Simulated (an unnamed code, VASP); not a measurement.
## One calculation of BN, two programs

```
B N
1.0
     0.00000    1.81300    1.81300
     1.81300    0.00000    1.81300
     1.81300    1.81300    0.00000
B N
1 1
Direct
  0.00000 0.00000 0.00000
  0.25000 0.25000 0.25000
```

Alike in both runs: task single point; functional LDA; k mesh 8 × 8 × 8; occupations gaussian, width 0.1 eV; no spin polarisation.

|  | VASP | unnamed code |
| --- | --- | --- |
| version | VASP 6.6.1 | unnamed code |
| potentials or method | VASP PAW LDA potentials, release 64 (B, N), cutoff 520 eV | scalar-relativistic, plane waves, PAW |
| valence electrons in the cell | 8 | 8 |

```csv
,VASP,unnamed code,unnamed code less VASP
gap on the k mesh at the Fermi level (eV),4.33,4.34,+0.012
least direct gap on the mesh (eV),8.64,8.65,+0.008
pressure (GPa),-13.3,-14.4,-1.05
```

LDA's correlation is that of Perdew and Zunger in VASP and of Perdew and Wang (1992) in the unnamed code.

Cost of the runs:

- unnamed code: 0.42 s of wall time on 2 threads of an AMD EPYC 7R43 (Zen 3), started by `dft run input.yaml --threads 2 --pin off --max-ram 6144MiB --backend cpu --events-out ev --progress --plain --runs-dir out`.

Each time is that of a single run on a host shared with other jobs, which can slow it. A run may also have computed things that aren't shown. The unnamed code was a development build. These times show the scale of the cost.
